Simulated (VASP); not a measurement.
Input of a VASP 6.6.1 run:

File POSCAR:

```
TaN
1.0
    0.0000000000      2.1790013100      2.1790013100
    2.1790013100      0.0000000000      2.1790013100
    2.1790013100      2.1790013100      0.0000000000
Ta N
1 1
Direct
    0.5000000000      0.5000000000      0.5000000000
    0.0000000000      0.0000000000      0.0000000000
```

File INCAR.step1:

```
SYSTEM = TaN
PREC = Accurate ; ENCUT = 660
ISMEAR = 0 ; SIGMA = 0.05
LREAL = .FALSE. ; LASPH = .TRUE.
NELM = 200 ; ISPIN = 2
MAGMOM = 2 0 ; LMAXMIX = 4
LDAU = .TRUE. ; LDAUTYPE = 2
LDAUL = 2 -1 ; LDAUU = 3 0
LDAUJ = 0 0 ; NBANDS = 19
GGA = PE ; ALGO = Normal
EDIFF = 1E-5 ; LWAVE = .TRUE.
LCHARG = .FALSE. ; GGA_COMPAT = .FALSE.
```

Contents of INCAR.step2:

```
SYSTEM = TaN
PREC = Accurate ; ENCUT = 660
EDIFF = 1E-6 ; ISMEAR = 0
SIGMA = 0.05 ; LREAL = .FALSE.
LASPH = .TRUE. ; NELM = 200
ALGO = Normal ; ISIF = 2
LWAVE = .FALSE. ; LCHARG = .FALSE.
ISPIN = 2 ; MAGMOM = 2 0
LORBIT = 11 ; LMAXMIX = 4
LDAU = .TRUE. ; LDAUTYPE = 2
LDAUL = 2 -1 ; LDAUU = 3 0
LDAUJ = 0 0 ; LDAUPRINT = 1
METAGGA = R2SCAN ; LMIXTAU = .TRUE.
NBANDS = 19 ; ISTART = 1
GGA_COMPAT = .FALSE.
```

Contents of KPOINTS:

```
regular mesh
0
G
  7 7 7
  0 0 0
```

Potentials or basis: VASP PAW PBE potentials, release 64 (Ta_pv, N).

The run is started by

```sh
$ cat potpaw_PBE.64/Ta_pv/POTCAR potpaw_PBE.64/N/POTCAR > POTCAR
$ cp INCAR.step1 INCAR
$ mpirun -np 1 vasp_std > vasp.out
$ cp INCAR.step2 INCAR
$ mpirun -np 1 vasp_std > vasp.out
```

Problem. Estimate the band gap on the k mesh.

Solution. Zero (filled and empty bands overlap).

Problem. What does it give for the net moment?

Solution. 0.00 μB per cell.

Problem. Predict the pressure.

Solution. 21.4 GPa.

Eigenvalues of the final occupation matrices:
| site | spin | trace | eigenvalues |
| --- | --- | --- | --- |
| site 1 d | 1 | 1.21 | 0.21 0.21 0.27 0.27 0.27 |
| site 1 d | 2 | 1.21 | 0.21 0.21 0.27 0.27 0.27 |

Caveat: the cell stands under pressure; the PAW data sets were made with another functional, which shifts forces and pressure a little; spin-orbit coupling is left out, which moves the levels of the heavy elements.

Cost: the r2SCAN+U single point behind this (2 atoms in its input) took 1.7 min on one MPI rank of Intel Xeon 8481C. The host was shared, so the time is rough.
